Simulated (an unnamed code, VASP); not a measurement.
## WS2 in VASP and in the unnamed code

File POSCAR:

```
WS2
1.0
    3.1842228900      0.0000000000      0.0000000000
   -1.5921114500      2.7576179200      0.0000000000
    0.0000000000      0.0000000000     12.9782823600
W S
2 4
Direct
    0.3333333300      0.6666666700      0.2500000000
    0.6666666700      0.3333333300      0.7500000000
    0.3333333300      0.6666666700      0.6298049400
    0.6666666700      0.3333333300      0.1298049400
    0.3333333300      0.6666666700      0.8701950600
    0.6666666700      0.3333333300      0.3701950600
```

INCAR.step1

```
PREC     = Accurate       # precision mode
ENCUT    = 520            # plane-wave cutoff, eV
EDIFF    = 1E-5           # SCF threshold, eV
ISMEAR   = 0              # smearing method
SIGMA    = 0.1            # smearing width, eV
LREAL    = False          # projectors in reciprocal space
LASPH    = True           # aspherical terms in the spheres
NELM     = 60             # most SCF steps
ALGO     = Normal         # electronic algorithm
ISIF     = 2              # what is computed and relaxed
LWAVE    = True           # write WAVECAR
LCHARG   = False          # write CHGCAR
NBANDS   = 35             # bands
GGA      = PE             # functional
KPAR     = 4
```

Contents of INCAR.step2:

```
PREC     = Accurate       # precision mode
ENCUT    = 520            # plane-wave cutoff, eV
EDIFF    = 1E-6           # SCF threshold, eV
ISMEAR   = 0              # smearing method
SIGMA    = 0.1            # smearing width, eV
LREAL    = False          # projectors in reciprocal space
LASPH    = True           # aspherical terms in the spheres
NELM     = 60             # most SCF steps
ALGO     = Normal         # electronic algorithm
ISIF     = 2              # what is computed and relaxed
LWAVE    = False          # write WAVECAR
LCHARG   = False          # write CHGCAR
GGA      = PE             # functional
LHFCALC  = True           # exact exchange
HFSCREEN = 0.2079         # screening, 1/A
PRECFOCK = Fast         
NBANDS   = 35             # bands
ISTART   = 1            
KPAR     = 4
```

KPOINTS

```
Automatic mesh
0
Gamma
  6 6 2
```

Input for the unnamed code:

```yaml
crystal:
  lattice:
    - [3.18422289, 0.0, 0.0]
    - [-1.59211145, 2.75761792, 0.0]
    - [0.0, 0.0, 12.97828236]
  atoms:
    - { symbol: W, position: [0.33333333, 0.66666667, 0.25] }
    - { symbol: W, position: [0.66666667, 0.33333333, 0.75] }
    - { symbol: S, position: [0.33333333, 0.66666667, 0.62980494] }
    - { symbol: S, position: [0.66666667, 0.33333333, 0.12980494] }
    - { symbol: S, position: [0.33333333, 0.66666667, 0.87019506] }
    - { symbol: S, position: [0.66666667, 0.33333333, 0.37019506] }
basis:
  ecutwfc: 420
kpoints:
  mp_grid: { grid: [6, 6, 2] }
hamiltonian:
  xc: hse06
scf:
  occupations: { method: gaussian, width: 0.1 }
output:
  forces: true
  stress: true
  eigenvalues: true
```

Alike in both runs: task single point; functional HSE06; k mesh 6 × 6 × 2; occupations gaussian, width 0.1 eV; no spin polarisation.

|  | VASP | unnamed code |
| --- | --- | --- |
| version | VASP 6.6.1 | unnamed code |
| potentials or method | VASP PAW PBE potentials, release 64 (W_sv, S) | scalar-relativistic, plane waves, PAW |
| plane-wave cutoff (eV) | 520 | 420 |
| valence electrons in the cell | 52 | 52 |

```tsv
	VASP	unnamed code	unnamed code less VASP
gap on the k mesh at the Fermi level (eV)	1.75	1.73	-0.021
least direct gap on the mesh (eV)	2.22	2.22	+0.003
pressure (GPa)	-3.0	-2.5	+0.48
traceless stress, the component that is largest in VASP (GPa)	0.97	1.07	+0.100
rms of the force components (eV/Å)	0.155	0.128	-0.0269
```

Atom by atom the forces differ by 0.027 eV/Å (rms over components). The unnamed code's warnings: stress exchange threshold loose, stress scf threshold loose.

Spin-orbit coupling is off throughout.

Run times:

|  | VASP | unnamed code |
| --- | --- | --- |
| wall time | not given | 20 s |
| run on | 4 cores (one MPI rank each) | 8 threads |
| processor | Intel Xeon Platinum 8259CL (Skylake/Cascade Lake) | Intel Xeon at 2.7 GHz |
| launch command | `mpirun -np 4 vasp_std > vasp.out` | `dft run input.yaml --threads 8 --pin off --max-ram 20480MiB --backend cpu --events-out ev --progress --plain --runs-dir out` |

Each run was timed once on a shared host, so it is rough. A time includes anything else that the run computed. The unnamed code was a development build. These times show the scale of the cost.
